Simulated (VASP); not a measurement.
# RbNa2 (Fm-3m) in VASP: a series of runs

RbNa2 is run at these levels: PBE; tasks: relaxation of cell and atoms, single point.

Program: VASP 6.6.1. These are calculated values, not measurements. Logs are shortened: lines on timing, memory, paths and dates and some standing lists are left out, and cuts for length are marked.

## (1) The cell of the first run

The structure is cubic, space group Fm-3m (No. 225). Conventional cell: a = 7.520 Å, b = 7.520 Å, c = 7.520 Å, α = 90.00°, β = 90.00°, γ = 90.00°. Rb (site symmetry m-3m) has 8 Na at 3.26 Å within 4.3 Å. Na (site symmetry -43m) has 4 Rb at 3.26 Å and 6 Na at 3.76 Å within 4.3 Å.

The cell was generated, and may not be a known phase.

## (2) Relaxation of cell and atoms, PBE

File INCAR:

```
SYSTEM = RbNa2
PREC = Accurate
ENCUT = 600
EDIFF = 1E-7
ISMEAR = 0
SIGMA = 0.1
LREAL = .False.
LASPH = .True.
NELM = 100
ALGO = Normal
ISIF = 3
LWAVE = .False.
LCHARG = .False.
GGA = PE
IBRION = 2
NSW = 90
EDIFFG = -0.04
```

File KPOINTS:

```
Automatic mesh
0
Gamma
  4 4 4
  0 0 0
```

File POSCAR:

```
RbNa2
1.0
    0.0000000000      3.7599810600      3.7599810600
    3.7599810600      0.0000000000      3.7599810600
    3.7599810600      3.7599810600      0.0000000000
Rb Na
1 2
Direct
    0.0000000000      0.0000000000      0.0000000000
    0.2500000000      0.2500000000      0.2500000000
    0.7500000000      0.7500000000      0.7500000000
```

Potentials or basis: VASP PAW PBE potentials, release 64 (Rb_sv, Na_pv).

Run with:

```
$ cat potpaw_PBE.64/Rb_sv/POTCAR potpaw_PBE.64/Na_pv/POTCAR > POTCAR
$ mpirun -np 1 vasp_std > vasp.out
```

OUTCAR:

```text
SYSTEM = RbNa2
   PREC = Accurate
   ENCUT = 600
   EDIFF = 1E-7
   ISMEAR = 0
   LREAL = .False.
   LASPH = .True.
   NELM = 100
   ISIF = 3
   GGA = PE
   IBRION = 2
   NSW = 90
   EDIFFG = -0.04

 ion  position               nearest neighbor table
   1  0.000  0.000  0.000-   2 3.26   3 3.26   3 3.26   3 3.26   3 3.26   2 3.26   2 3.26   2 3.26

   2  0.250  0.250  0.250-   1 3.26   1 3.26   1 3.26   1 3.26
   3  0.750  0.750  0.750-   1 3.26   1 3.26   1 3.26   1 3.26

  LATTYP: Found a face centered cubic cell.
 ALAT       =     7.5199621200

  Lattice vectors:

 A1 = (   0.0000000000,   3.7599810600,   3.7599810600)
 A2 = (   3.7599810600,   0.0000000000,   3.7599810600)
 A3 = (   3.7599810600,   3.7599810600,   0.0000000000)

Analysis of symmetry for initial positions (statically):
=====================================================================
 Subroutine PRICEL returns:
 Original cell was already a primitive cell.

 Routine SETGRP: Setting up the symmetry group for a
 face centered cubic supercell.

 Subroutine GETGRP returns: Found 48 space group operations
 (whereof 48 operations were pure point group operations)
 out of a pool of 48 trial point group operations.

The static configuration has the point symmetry O_h .

Analysis of symmetry for dynamics (positions and initial velocities):
=====================================================================
 Subroutine PRICEL returns:
 Original cell was already a primitive cell.

 Routine SETGRP: Setting up the symmetry group for a
 face centered cubic supercell.

 Subroutine GETGRP returns: Found 48 space group operations
 (whereof 48 operations were pure point group operations)
 out of a pool of 48 trial point group operations.

The dynamic configuration has the point symmetry O_h .

 Subroutine INISYM returns: Found 48 space group operations
 (whereof 48 operations are pure point group operations),
 and found     1 'primitive' translations

----------------------------------------------------------------------------------------

                                     Primitive cell

  volume of cell :     106.3131

  direct lattice vectors                    reciprocal lattice vectors
     0.000000000  3.759981060  3.759981060    -0.132979393  0.132979393  0.132979393
     3.759981060  0.000000000  3.759981060     0.132979393 -0.132979393  0.132979393
     3.759981060  3.759981060  0.000000000     0.132979393  0.132979393 -0.132979393

  length of vectors
     5.317416209  5.317416209  5.317416209     0.230327065  0.230327065  0.230327065

  position of ions in fractional coordinates (direct lattice)
     0.000000000  0.000000000  0.000000000
     0.250000000  0.250000000  0.250000000
     0.750000000  0.750000000  0.750000000

  ion indices of the primitive-cell ions
   primitive index   ion index
                 1           1
                 2           2
                 3           3

----------------------------------------------------------------------------------------

 KPOINTS: Automatic mesh

Automatic generation of k-mesh.
 Grid dimensions read from file:
 generate k-points for:    4    4    4

 Generating k-lattice:

  Cartesian coordinates                     Fractional coordinates (reciprocal lattice)
    -0.033244848  0.033244848  0.033244848     0.250000000  0.000000000  0.000000000
     0.033244848 -0.033244848  0.033244848     0.000000000  0.250000000  0.000000000
     0.033244848  0.033244848 -0.033244848     0.000000000  0.000000000  0.250000000

  Length of vectors
     0.057581766  0.057581766  0.057581766

  Shift w.r.t. Gamma in fractional coordinates (k-lattice)
     0.000000000  0.000000000  0.000000000

 Subroutine IBZKPT returns following result:
 ===========================================

 Found      8 irreducible k-points:

 Following reciprocal coordinates:
            Coordinates               Weight
  0.000000  0.000000  0.000000      1.000000
  0.250000  0.000000  0.000000      8.000000
  0.500000  0.000000  0.000000      4.000000
  0.250000  0.250000  0.000000      6.000000
  0.500000  0.250000  0.000000     24.000000
 -0.250000  0.250000  0.000000     12.000000
  0.500000  0.500000  0.000000      3.000000
 -0.250000  0.500000  0.250000      6.000000
   k-points           NKPTS =      8   k-points in BZ     NKDIM =      8   number of bands    NBANDS=     15
   number of dos      NEDOS =    301   number of ions     NIONS =      3
   total plane-waves  NPLWV =  74088
   dimension x,y,z NGX =    42 NGY =   42 NGZ =   42
   dimension x,y,z NGXF=    84 NGYF=   84 NGZF=   84
   ions per type =               1   2
   NGX,Y,Z   is equivalent  to a cutoff of  13.13, 13.13, 13.13 a.u.
   NGXF,Y,Z  is equivalent  to a cutoff of  26.26, 26.26, 26.26 a.u.
 SYSTEM =  RbNa2
   PREC   = accura    normal or accurate (medium, high low for compatibility)
   ISTART =      0    job   : 0-new  1-cont  2-samecut
   ICHARG =      2    charge: 1-file 2-atom 10-const
   ISPIN  =      1    spin polarized calculation?
   LNONCOLLINEAR =      F non collinear calculations
   LSORBIT =      F    spin-orbit coupling
   LASPH  =      T    aspherical Exc in radial PAW
   ENCUT  =  600.0 eV  44.10 Ry    6.64 a.u.  10.62 10.62 10.62*2*pi/ulx,y,z
   NELM   =    100;   NELMIN=  2; NELMDL= -5     # of ELM steps
   EDIFF  = 0.1E-06   stopping-criterion for ELM
   LREAL  =      F    real-space projection
   EDIFFG = -.4E-01   stopping-criterion for IOM
   NSW    =     90    number of steps for IOM
   IBRION =      2    ionic relax: 0-MD 1-quasi-New 2-CG
   NFREE  =      1    steps in history (QN), initial steepest desc. (CG)
   ISIF   =      3    stress and relaxation
   ISYM   =      2    0-nonsym 1-usesym 2-fastsym
   POTIM  = 0.5000    time-step for ionic-motion
   TEBEG  =    0.0;   TEEND  =   0.0 temperature during run
   PSTRESS=    0.0 pullay stress
   NELECT =      23.0000    total number of electrons
   NUPDOWN=      -1.0000    fix difference up-down
   EMIN   =  10.00;   EMAX   =-10.00  energy-range for DOS
   EFERMI =   0.00;   METHOD = LEGACY
   ISMEAR =     0;   SIGMA  =   0.10  broadening in eV -4-tet -1-fermi 0-gaus
   EFERMI_NEDOS =   21; number of points for ismear=-14 and -15
   IALGO  =     38    algorithm
   IMIX   =      4    mixing-type and parameters
     AMIX     =   0.40;   BMIX     =  1.00
     AMIX_MAG =   1.60;   BMIX_MAG =  1.00
  volume/ion in A,a.u.               =      35.44       239.15
  Fermi-wavevector in a.u.,A,eV,Ry     =   0.982777  1.857180 13.141204  0.965851
  Thomas-Fermi vector in A             =   2.113885
   LORBIT       =      0    0 simple, 1 ext, 2 COOP (PROOUT), +10 PAW based schemes
   GGA     = PE    functional components
   LHFCALC =     F    Hartree Fock is set to
   AEXX    =    0.0000 exact exchange contribution
   IVDW    =     0    specifies the selected vdW correction
   LEPSILON=     F    determine dielectric tensor
   LRPA    =     F    only Hartree local field effects (RPA)
 conjugate gradient relaxation of ions
 non-spin polarized calculation
 Gauss-broadening in eV      SIGMA  =   0.10
  energy-cutoff  :      600.00
  volume of cell :      106.31
 maximum number of plane-waves:      3582
   NGX = 21   NGY = 21   NGZ = 21

--------------------------------------- Ionic step        1  -------------------------------------------

 number of electron      22.9999990 magnetization

 Free energy of the ion-electron system (eV)
  ---------------------------------------------------
  ext. energy  EPLUGINS =         0.00000000
  ---------------------------------------------------
  free energy    TOTEN  =        -1.76706245 eV

  energy without entropy =       -1.75234073  energy(sigma->0) =       -1.75970159

------------------------ aborting loop because EDIFF is reached ----------------------------------------

  FORCE on cell =-STRESS in cart. coord.  units (eV):
  Direction    XX          YY          ZZ          XY          YZ          ZX
  --------------------------------------------------------------------------------------
  -------------------------------------------------------------------------------------
  Total        3.8109284      3.8109284      3.8109284     -0.0000000      0.0000000     -0.0000000
  in kB       57.4320615     57.4320615     57.4320615     -0.0000000      0.0000000     -0.0000000
  external PRESSURE =      57.4320615 kB  Pullay stress =       0.0000000 kB

 VOLUME and BASIS-vectors are now :
 -----------------------------------------------------------------------------
  energy-cutoff  :      600.00
  volume of cell :      106.31
      direct lattice vectors                 reciprocal lattice vectors
     0.000000000  3.759981060  3.759981060    -0.132979393  0.132979393  0.132979393
     3.759981060  0.000000000  3.759981060     0.132979393 -0.132979393  0.132979393
     3.759981060  3.759981060  0.000000000     0.132979393  0.132979393 -0.132979393

 POSITION                                       TOTAL-FORCE (eV/Angst)
 -----------------------------------------------------------------------------------
      0.00000      0.00000      0.00000         0.000000     -0.000000      0.000000
      1.87999      1.87999      1.87999         0.000000      0.000000      0.000000
      5.63997      5.63997      5.63997        -0.000000     -0.000000     -0.000000
 -----------------------------------------------------------------------------------
    total drift:                               -0.000000     -0.000000      0.000000

  FREE ENERGIE OF THE ION-ELECTRON SYSTEM (eV)
  ---------------------------------------------------
  free  energy   TOTEN  =        -1.7670624486 eV

  energy  without entropy=       -1.7523407307  energy(sigma->0) =       -1.75970159

--------------------------------------- Ionic step        2  -------------------------------------------

 number of electron      22.9999986 magnetization

 E-fermi :   0.7748     XC(G=0):  -6.6607

 val. band max:        0.7494420867   @ k =  -0.2500   0.5000   0.2500
 cond. band min:       0.8216041681   @ k =  -0.2500   0.5000   0.2500
 fundamental gap:      0.0721620814
 Fermi energy:         0.7747833588

 k-point     1 :       0.0000    0.0000    0.0000
  band No.  band energies     occupation
      1     -27.9192      2.00000
      2     -24.5264      2.00000
      3     -24.5263      2.00000
      4     -24.5263      2.00000
      5     -24.5186      2.00000
      6     -24.5186      2.00000
      7     -24.5186      2.00000
      8     -12.0631      2.00000
      9     -12.0631      2.00000
     10     -12.0631      2.00000
     11      -2.1727      2.00000
     12       2.6751      0.00000
     13       2.6751      0.00000
     14       2.6751      0.00000
     15       4.1804      0.00000
[... 220 lines left out ...]
 POSITION                                       TOTAL-FORCE (eV/Angst)
 -----------------------------------------------------------------------------------
      4.55990      9.11981      4.55990         0.000000     -0.000000      0.000000
      2.27995      2.27995      2.27995         0.000000      0.000000      0.000000
      6.83985      6.83985      6.83985        -0.000000     -0.000000     -0.000000
 -----------------------------------------------------------------------------------
    total drift:                               -0.000000     -0.000000      0.000000

  FREE ENERGIE OF THE ION-ELECTRON SYSTEM (eV)
  ---------------------------------------------------
  free  energy   TOTEN  =        -2.8279751947 eV

  energy  without entropy=       -2.8109797125  energy(sigma->0) =       -2.81947745

--------------------------------------- Ionic step        5  -------------------------------------------

 number of electron      22.9999955 magnetization

 Free energy of the ion-electron system (eV)
  ---------------------------------------------------
  ext. energy  EPLUGINS =         0.00000000
  ---------------------------------------------------
  free energy    TOTEN  =        -2.83021593 eV

  energy without entropy =       -2.81325200  energy(sigma->0) =       -2.82173397

 E-fermi :  -0.4472     XC(G=0):  -5.5282

 val. band max:       -0.5108192180   @ k =   0.5000   0.2500   0.0000
 cond. band min:      -0.2188733085   @ k =  -0.2500   0.2500   0.0000
 fundamental gap:      0.2919459096
 Fermi energy:        -0.4472281607

 k-point     1 :       0.0000    0.0000    0.0000
  band No.  band energies     occupation
      1     -29.0826      2.00000
      2     -25.7337      2.00000
      3     -25.7337      2.00000
      4     -25.7337      2.00000
      5     -25.7326      2.00000
      6     -25.7326      2.00000
      7     -25.7326      2.00000
      8     -13.1846      2.00000
      9     -13.1846      2.00000
     10     -13.1846      2.00000
     11      -2.6404      2.00000
     12       1.4014      0.00000
     13       1.4014      0.00000
     14       1.4014      0.00000
     15       2.8450      0.00000
[... 146 lines left out ...]
 POSITION                                       TOTAL-FORCE (eV/Angst)
 -----------------------------------------------------------------------------------
      0.00000      0.00000      0.00000        -0.000000     -0.000000     -0.000000
      2.30323      2.30323      2.30323         0.000000      0.000000      0.000000
      6.90968      6.90968      6.90968        -0.000000     -0.000000     -0.000000
 -----------------------------------------------------------------------------------
    total drift:                               -0.000000     -0.000000      0.000000

  FREE ENERGIE OF THE ION-ELECTRON SYSTEM (eV)
  ---------------------------------------------------
  free  energy   TOTEN  =        -2.8302159295 eV

  energy  without entropy=       -2.8132520034  energy(sigma->0) =       -2.82173397

 reached required accuracy - stopping structural energy minimisation
```

It took 2.9 min on 1 thread of Intel Xeon 8259CL, shared host; peak memory 0.27 GiB.

What came out:

```yaml
Free_energy: -2.8302 eV
Relaxed_volume: 65.16 Å³/atom
Relaxed_cell: a = 6.515 Å, b = 6.515 Å, c = 6.515 Å, α = 60.00°, β = 60.00°, γ = 60.00°
Space_group_after_relaxing_to_0.1_Å: Fm-3m (No. 225)
Energy_gained_by_relaxing: 354.4 meV/atom
Ionic_steps: 5
Pressure_after_relaxing: 0.0 GPa
Band_gap_on_the_k_mesh: zero (an odd number of electrons rules out a gap without spin polarisation)
```

The path:
| step | energy change (eV) | largest force (eV/Å) | pressure (GPa) | volume (Å³) |
| --- | --- | --- | --- | --- |
| 1 | 0.0000 | 0.0000 | 5.74 | 106.31 |
| 2 | -0.5589 | 0.0000 | 3.19 | 127.08 |
| 3 | -1.0366 | 0.0000 | 0.46 | 175.70 |
| 4 | -1.0609 | 0.0000 | 0.12 | 189.63 |
| 5 | -1.0632 | 0.0000 | 0.01 | 195.49 |

Final structure:
```
Rb Na
1.0
     0.00000    4.60645    4.60645
     4.60645    0.00000    4.60645
     4.60645    4.60645    0.00000
Rb Na
1 2
Direct
  0.00000 0.00000 0.00000
  0.25000 0.25000 0.25000
  0.75000 0.75000 0.75000
```

Caveat: the k points lie up to 0.30 Å⁻¹ apart in the final cell, too coarse for converged energies and pressures of a metal; the volume moved by over 15 % at a fixed basis, so the end points are rough.

## (3) Single point, PBE

This run uses another cell than the first one, of 65.78 Å³/atom.

File INCAR:

```
SYSTEM = RbNa2
PREC = Accurate
ENCUT = 520
EDIFF = 1E-6
ISMEAR = 0
SIGMA = 0.1
LREAL = .FALSE.
LASPH = .TRUE.
NELM = 100
ALGO = Fast
ISIF = 2
LWAVE = .FALSE.
LCHARG = .TRUE.
GGA = PE
LELF = .TRUE.
LVHAR = .TRUE.
NBANDS = 18
```

File KPOINTS:

```
Automatic mesh
0
G
  10 10 10
  0 0 0
```

File POSCAR:

```
RbNa2
1.0
    0.0000000000      4.6210151118      4.6210151118
    4.6210151118      0.0000000000      4.6210151118
    4.6210151118      4.6210151118      0.0000000000
Rb Na
1 2
Direct
    0.0000000000      0.0000000000      0.0000000000
    0.2500000000      0.2500000000      0.2500000000
    0.7500000000      0.7500000000      0.7500000000
```

Potentials or basis: VASP PAW PBE potentials, release 64 (Rb_sv, Na_pv).

Run with:

```
$ cat potpaw_PBE.64/Rb_sv/POTCAR potpaw_PBE.64/Na_pv/POTCAR > POTCAR
$ mpirun -np 1 vasp_std > vasp.out
```

Run time: 7.7 min. Hardware: 1 thread of Intel Xeon 8259CL, shared host; peak memory 0.43 GiB.

The run converged. Its results:

```yaml
Free_energy: -2.8827 eV
Pressure: 0.0 GPa
Band_gap_on_the_k_mesh: zero (an odd number of electrons rules out a gap without spin polarisation)
```

Levels at points of the mesh, in eV from the Fermi level:
```
           k point  band 8  band 9  band 10  band 11  band 12  band 13  band 14  band 15
(0.00, 0.00, 0.00)  -12.82  -12.82   -12.82    -2.27     1.75     1.75     1.75     2.84
(0.50, 0.00, 0.00)  -12.83  -12.82   -12.82    -1.05    -0.70     1.84     1.84     2.58
(0.50, 0.50, 0.00)  -12.83  -12.82   -12.82    -0.55    -0.23     0.47     1.39     1.39
```

## (4) Relaxation of cell and atoms, PBE

This run uses another cell than the first one, of 65.78 Å³/atom.

File INCAR:

```
SYSTEM = RbNa2
  PREC = Accurate
  ENCUT = 600
  EDIFF = 1E-6
  ISMEAR = 0
  SIGMA = 0.1
  LREAL = .FALSE.
  LASPH = .TRUE.
  NELM = 80
  ALGO = Fast
  ISIF = 3
  LWAVE = .FALSE.
  LCHARG = .FALSE.
  GGA = PE
  IBRION = 2
  NSW = 100
  EDIFFG = -0.01
```

File KPOINTS:

```
regular mesh
0
G
  10 10 10
  0 0 0
```

POSCAR is that of step 3.

Run with:

```
$ cat potpaw_PBE.64/Rb_sv/POTCAR potpaw_PBE.64/Na_pv/POTCAR > POTCAR
$ mpirun -np 1 vasp_std > vasp.out
```

It took 14 min on 1 thread of Intel Xeon 8259CL, shared host; peak memory 0.53 GiB.

The run converged. Its results:

- Free energy: -2.8828 eV
- Relaxed volume: 66.28 Å³/atom
- Relaxed cell: a = 6.552 Å, b = 6.552 Å, c = 6.552 Å, α = 60.00°, β = 60.00°, γ = 60.00°
- Space group after relaxing (to 0.1 Å): Fm-3m (No. 225)
- Energy gained by relaxing: 0.1 meV/atom
- Ionic steps: 3
- Pressure after relaxing: 0.0 GPa
- Band gap on the k mesh: zero (an odd number of electrons rules out a gap without spin polarisation)

The path:
| step | energy change (eV) | largest force (eV/Å) | pressure (GPa) | volume (Å³) |
| --- | --- | --- | --- | --- |
| 1 | 0.0000 | 0.0000 | 0.03 | 197.35 |
| 2 | -0.0001 | 0.0000 | 0.03 | 197.72 |
| 3 | -0.0002 | 0.0000 | 0.00 | 198.84 |

Final structure:
```
Rb Na
1.0
     0.00000    4.63263    4.63263
     4.63263    0.00000    4.63263
     4.63263    4.63263    0.00000
Rb Na
1 2
Direct
  0.00000 0.00000 0.00000
  0.25000 0.25000 0.25000
  0.75000 0.75000 0.75000
```

Levels at points of the mesh, in eV from the Fermi level:
| k point | band 7 | band 8 | band 9 | band 10 | band 11 | band 12 | band 13 | band 14 | band 15 |
| --- | --- | --- | --- | --- | --- | --- | --- | --- | --- |
| (0.00, 0.00, 0.00) | -25.40 | -12.82 | -12.82 | -12.82 | -2.26 | 1.75 | 1.75 | 1.75 | 2.82 |
| (0.50, 0.00, 0.00) | -25.40 | -12.83 | -12.82 | -12.82 | -1.04 | -0.70 | 1.84 | 1.84 | 2.61 |
| (0.50, 0.50, 0.00) | -25.40 | -12.83 | -12.82 | -12.82 | -0.55 | -0.23 | 0.47 | 1.39 | 1.39 |

## (5) The runs side by side

```csv
task,cell,k mesh,cutoff (eV),gap on the mesh (eV),pressure (GPa),relaxed volume (Å³/atom)
relaxation of cell and atoms,"relaxed from a = 5.317 Å, angles 60.0°, 3 atoms",4 × 4 × 4,600,none,0.0,65.16
single point,"a = 6.535 Å, angles 60.0°, 3 atoms",10 × 10 × 10,520,none,0.0,-
relaxation of cell and atoms,"relaxed from a = 6.535 Å, angles 60.0°, 3 atoms",10 × 10 × 10,600,none,0.0,66.28
```

Alike in all rows: level PBE; potentials or basis VASP PAW PBE potentials, release 64 (Rb_sv, Na_pv); no spin polarisation; smearing gaussian 0.1 eV.

Caveats: some runs use coarse meshes; the volume moved by over 15 % at a fixed basis, so the end points are rough (at least some runs).

Total energies depend on the potentials used, so only differences within one code and one set of settings carry meaning.

The gap in the log of VASP goes by the Fermi energy; the results here count the filled bands.